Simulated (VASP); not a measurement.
BeC3: single point with PBE

BeC3:

```
CELL_PARAMETERS angstrom
-1.79356 1.79356 3.62477
1.79356 -1.79356 3.62477
1.79356 1.79356 -3.62477
ATOMIC_POSITIONS crystal
Be 0.00000 0.00000 0.00000
C 0.75000 0.25000 0.50000
C 0.25000 0.75000 0.50000
C 0.50000 0.50000 0.00000
```

The cell was generated, and may not be a known phase.

- Program: VASP 6.6.1
- Task: single point
- Functional: PBE
- Potentials or basis: VASP PAW PBE potentials, release 64 (Be, C)
- Cutoff: 520 eV
- k mesh: 6 × 6 × 6
- Occupations: gaussian, width 0.1 eV
- Spin: no spin polarisation
- Dipole correction: no
- Further INCAR settings: ALGO = Normal; EDIFF = 1e-07; NBANDS = 15

The pressure is -31.5 GPa and the band gap on the k mesh is zero (bands 7 and 8 overlap by 2.41 eV).

Stress tensor (GPa, compression positive):
```
-32.50   0.00   0.00
  0.00 -32.50   0.00
  0.00   0.00 -29.55
```

Levels at points of the mesh, in eV from the Fermi level:
| k point | band 4 | band 5 | band 6 | band 7 | band 8 | band 9 | band 10 | band 11 |
| --- | --- | --- | --- | --- | --- | --- | --- | --- |
| (0.00, 0.00, 0.00) | -3.49 | -1.70 | -1.70 | -0.73 | -0.73 | 0.24 | 1.94 | 2.88 |
| (0.50, 0.00, 0.00) | -3.93 | -1.19 | -1.00 | -0.77 | -0.18 | 1.26 | 2.08 | 2.13 |
| (0.50, 0.50, 0.00) | -4.73 | -4.54 | -3.58 | -0.23 | 0.14 | 1.53 | 3.37 | 3.94 |
| (0.50, 0.50, 0.50) | -3.36 | -3.36 | -1.38 | 1.67 | 1.92 | 2.01 | 2.01 | 3.28 |

Wall time 40 s on 1 thread of AMD EPYC 7R43 64-Core Processor (Zen 3), on a shared host, peak memory 0.16 GiB.

Caveat: the cell stands under tension.
